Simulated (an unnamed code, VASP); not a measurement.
**Two plane-wave programs on B2C3**

```
CELL_PARAMETERS angstrom
3.58040 0.00000 0.00000
-1.79020 3.10072 0.00000
0.00000 0.00000 4.34272
ATOMIC_POSITIONS crystal
B 0.66667 0.33333 0.85756
B 0.33333 0.66667 0.14244
C 0.66667 0.33333 0.36004
C 0.33333 0.66667 0.63996
C 0.00000 0.00000 0.00000
```

Change from the starting cell: species swapped into the Ga3Ni2 type (P-3m1, No. 164).

Alike in both runs: task relaxation of cell and atoms; functional PBE; k mesh 6 × 6 × 4; occupations gaussian, width 0.1 eV; no spin polarisation.

```csv
,VASP,unnamed code
version,VASP 6.6.1,unnamed code
potentials or method,"VASP PAW PBE potentials, release 64 (B, C), cutoff 600 eV","scalar-relativistic, plane waves, PAW"
valence electrons in the cell,18,18
```

The unnamed code gave:

| Item | Value |
| --- | --- |
| gap on the k mesh at the Fermi level, each at its own relaxed structure (eV) | 0.14 |
| relaxed volume (Å³/atom) | 6.14 |
| relaxed length of the cell vector where the two differ most in proportion (Å) | 5.227 |

**Question.** What did VASP give for the same quantities?

**Answer.** gap on the k mesh at the Fermi level, each at its own relaxed structure (eV): 0.13; relaxed volume (Å³/atom): 6.14; relaxed length of the cell vector where the two differ most in proportion (Å): 5.232.

Noted on VASP's run: the volume moved by over 15 %.

Run times:

|  | VASP | unnamed code |
| --- | --- | --- |
| wall time | not given | 47 s |
| run on | 1 core | 1 thread |
| processor | Intel Xeon 6975P-C (Granite Rapids) | Intel Xeon at 2.5 GHz (Skylake/Cascade Lake) |
| launch command | `mpirun -np 1 vasp_std > vasp.out` | `dft run input.yaml --threads 1 --pin off --max-ram 2560MiB --backend cpu --events-out ev --progress --plain --runs-dir out` |

Each time is that of a single run on a host shared with other jobs, which can slow it. The unnamed code's time covers its whole relaxation, of 19 steps. The unnamed code was a development build.
